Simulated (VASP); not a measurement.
Crystal: Mn2Sb2Pd3 (a cell with a defect).

```
Mn Pd Sb
1.0
    -3.19473   -0.02480    3.10964
     3.21240   -0.02327    3.12730
     0.00153    6.36686   -0.04808
Mn Pd Sb
2 3 2
Direct
  0.98394 0.00358 0.01453
  0.49794 0.50746 0.50877
  0.02240 0.49808 0.26093
  0.49937 0.01191 0.73678
  0.48851 0.00983 0.23588
  0.00776 0.01065 0.48313
  0.49289 0.49957 0.00884
```

Base run:

```yaml
Program: VASP 6.6.1
Functional: r2SCAN
Potentials_or_basis: VASP PAW PBE potentials, release 64 (Mn_pv, Pd, Sb)
Cutoff: 520 eV
k_mesh: 4 × 4 × 3, shifted
Occupations: fermi-dirac, width 0.1 eV
Spin: collinear spin, ferrimagnetic start
Starting_moments: "[4.5, -4.5, 1.0, -1.0, 1.0, 0.0, 0.0] μB"
```

Its results: pressure 4.0 GPa; net moment -0.11 μB per cell; site moments Mn +4.19, -4.21; Pd -0.02, -0.05, +0.02; Sb -0.03, +0.00 μB; largest force 1.910 eV/Å.

Task: The run is repeated on the same cell with these changes: further incar settings from ALGO = Normal; EDIFF = 1e-07; NBANDS = 46 to ALGO = Normal; EDIFF = 1e-06; moments at the start from [4.5, -4.5, 1.0, -1.0, 1.0, 0.0, 0.0] to [4.57, 4.57, 0.07, 0.09, -0.01, -0.06, -. What comes out?

Result: Pressure 3.5 GPa; net moment 8.54 μB per cell; site moments Mn +4.18; Pd +0.02, +0.05, -0.01; Sb -0.07 μB; largest force 1.948 eV/Å.

Caveats: the PAW data sets were made with another functional, which shifts forces and pressure a little; tetrahedron occupations give inexact forces and stress in metals.

Time and hardware: of two timed runs behind this (r2SCAN single point; inputs of 7 atoms), the shorter took 6.4 min of wall time and the longer 19 min, on one MPI rank of AMD EPYC 9R45 (Zen 5) or Intel Xeon 6975P-C (Granite Rapids). Launch command: `mpirun -np 1 vasp_std > vasp.out`. The hosts were shared, so the times are rough.
